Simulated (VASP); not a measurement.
A run of VASP 6.6.1 is set up as follows.

Contents of INCAR:

```
PREC = Accurate ; ENCUT = 600
EDIFF = 1E-6 ; ISMEAR = 0
SIGMA = 0.1 ; LREAL = F
LASPH = T ; NELM = 120
ALGO = Normal ; ISIF = 2
LWAVE = F ; LCHARG = F
GGA = PE ; NBANDS = 29
GGA_COMPAT = F
```

Contents of KPOINTS:

```
Automatic mesh
0
Gamma
  4 4 6
```

File POSCAR:

```
Re2Te
1.0
    4.9456987027      0.0000000000      0.0000000000
    0.0000000000      6.0361870995      0.0000000000
    0.0000000000      0.0000000000      3.7681937828
Re Te
4 2
Direct
    0.2004000000      0.3787000000      0.0000000000
    0.7996000000      0.6213000000      0.0000000000
    0.7004000000      0.1213000000      0.5000000000
    0.2996000000      0.8787000000      0.5000000000
    0.0000000000      0.0000000000      0.0000000000
    0.5000000000      0.5000000000      0.5000000000
```

Potentials or basis: VASP PAW PBE potentials, release 64 (Re, Te).

Run with:

```bash
$ cat potpaw_PBE.64/Re/POTCAR potpaw_PBE.64/Te/POTCAR > POTCAR
$ mpirun -np 1 vasp_std > vasp.out
```

**Question.** Estimate the largest force.

**Answer.** 2.195 eV/Å.

**Question.** Predict the pressure.

**Answer.** 23.6 GPa.

**Question.** What does it give for the band gap on the k mesh?

**Answer.** Zero (bands 20 and 21 overlap by 0.53 eV).

Forces in eV/Å, atoms in the order of the input:
```
Re  -1.328  1.747  0.000
Re   1.328 -1.747  0.000
Re  -1.328 -1.747  0.000
Re   1.328  1.747  0.000
Te   0.000  0.000  0.000
Te   0.000  0.000  0.000
```

Caveat: the stress differs along the axes, from 10 to 37 GPa; spin-orbit coupling is left out, which moves the levels of the heavy elements; forces of over 1 eV/Å act on the atoms, so gaps and moduli don't describe the material at rest.

The PBE single point behind this (6 atoms in its input) took 3.3 min on one MPI rank of Intel Xeon Platinum 8175M (Skylake/Cascade Lake). The host was shared with other jobs.
